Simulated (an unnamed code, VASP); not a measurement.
**One calculation of Al, two programs**

```
Al
1.0
     8.10484    0.00000    0.00000
     0.00000    8.10484    0.00000
     0.00000    0.00000    8.10484
Al
33
Direct
  0.50025 0.00255 0.00037
  0.74744 0.24984 0.00038
  0.75371 0.99626 0.25360
  0.99984 0.01496 0.99922
  0.25257 0.24986 0.00036
  0.50024 0.49742 0.00036
  0.73506 0.75008 0.99922
  0.24676 0.99683 0.25302
  0.50028 0.24983 0.24740
  0.75338 0.50345 0.25327
  0.49957 0.01497 0.49969
  0.73505 0.25024 0.49970
  0.75274 0.99722 0.74705
  0.99984 0.48493 0.99920
  0.26509 0.75008 0.99920
  0.99986 0.25024 0.23504
  0.24708 0.50289 0.25271
  0.49957 0.75007 0.23505
  0.00037 0.05966 0.50056
  0.26510 0.25023 0.49969
  0.49956 0.48492 0.49968
  0.68978 0.74978 0.50056
  0.24769 0.99775 0.74758
  0.50024 0.24986 0.75250
  0.75244 0.50250 0.74735
  0.00038 0.74977 0.18881
  0.00037 0.44177 0.50056
  0.30766 0.74979 0.50057
  0.99987 0.25022 0.76509
  0.24798 0.50199 0.74787
  0.49958 0.75006 0.76508
  0.00037 0.74979 0.80668
  0.99830 0.75095 0.49704
```

Alike in both runs: functional PBE; k mesh 2 × 2 × 2; occupations gaussian, width 0.1 eV; no spin polarisation.

The unnamed code relaxed the structure, and its values are those at the end. VASP's run is a single point on that final structure, the one shown.

|  | VASP | unnamed code |
| --- | --- | --- |
| version | VASP 6.6.1 | unnamed code |
| potentials or method | VASP PAW PBE potentials, release 64 (Al) | scalar-relativistic, plane waves, PAW |
| plane-wave cutoff (eV) | 520 | 420 |
| valence electrons in the cell | 99 | 99 |

VASP gave:

```
rms of the force components (eV/Å) : 0.007
```

Question: What did the unnamed code give for the same quantities?

Answer: rms of the force components (eV/Å): 0.004.

With one functional, cell and mesh, what is left measures potentials, basis and numerics.

The k mesh is coarse, so the values compare programs but aren't converged.

Cost of the runs:

|  | unnamed code | VASP |
| --- | --- | --- |
| wall time | 29 s | not given |
| run on | 2 threads | 1 core |
| processor | Intel Xeon Platinum 8488C (Sapphire Rapids) | Intel Xeon 6975P-C (Granite Rapids) |
| launch command | `dft run input.yaml --threads 2 --pin off --max-ram 5120MiB --backend cpu --events-out ev --progress --plain --runs-dir out` | `mpirun -np 1 vasp_std > vasp.out` |

Each time is that of a single run on a shared host, so it is rough. The unnamed code's time covers its whole relaxation, of 6 steps. The unnamed code was a development build. These times show the scale of the cost.
